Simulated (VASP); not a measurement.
Write the native input for VASP 6.6.1 that does the following.

- Task: single point
- Functional: PBE
- Potentials or basis: VASP PAW PBE potentials, release 64 (S, Hf_pv, Zr_sv)
- Cutoff: 400 eV
- k mesh: 12 × 12 × 1
- Occupations: gaussian, width 0.04 eV
- Spin: no spin polarisation
- Dipole correction: yes
- Further INCAR settings: ALGO = Normal; EDIFF = 1e-06; NBANDS = 32; NELMDL = -8

The structure of HfZrS4 (an interface model) lies in POSCAR:

```
HfZrS4
1.0
    3.6412541697      0.0000000000      0.0000000000
   -1.8206270848      3.1534186126      0.0000000000
    0.0000000000      0.0000000000     23.9800000000
S Hf Zr
4 1 1
Direct
    0.3333333333      0.6666666667      0.3176266992
    0.6666666667      0.3333333333      0.4380075677
    0.3333333333      0.6666666667      0.5608728331
    0.6666666667      0.3333333333      0.6826561040
    0.0000000000      0.0000000000      0.3778282045
    0.0000000000      0.0000000000      0.6217575492
```

The input as run:

INCAR

```
  PREC = Accurate
  ENCUT = 400
  EDIFF = 1E-6
  ISMEAR = 0
  SIGMA = 0.04
  LREAL = F
  LASPH = T
  NELM = 120
  ALGO = Normal
  ISIF = 2
  LWAVE = F
  LCHARG = T
  LDIPOL = T
  IDIPOL = 3
  DIPOL = 0.5 0.5 0.500
  GGA = PE
  LELF = T
  LVHAR = T
  LVACPOTAV = T
  NBANDS = 32
  GGA_COMPAT = F
  NELMDL = -8
```

KPOINTS

```
regular mesh
0
Gamma
  12 12 1
```

Potentials or basis: VASP PAW PBE potentials, release 64 (S, Hf_pv, Zr_sv).

Launch:

```console
$ cat potpaw_PBE.64/S/POTCAR potpaw_PBE.64/Hf_pv/POTCAR potpaw_PBE.64/Zr_sv/POTCAR > POTCAR
$ mpirun -np 1 vasp_std > vasp.out
```

Results of the run:

```
Largest force          : 0.110 eV/Å
Band gap on the k mesh : 1.07 eV (least direct gap 1.68 eV)
```

Caveat: spin-orbit coupling is left out, which moves the levels of the heavy elements.

It took 6 min on 1 thread of Intel Xeon 8481C, on a shared host, peak memory 0.35 GiB.
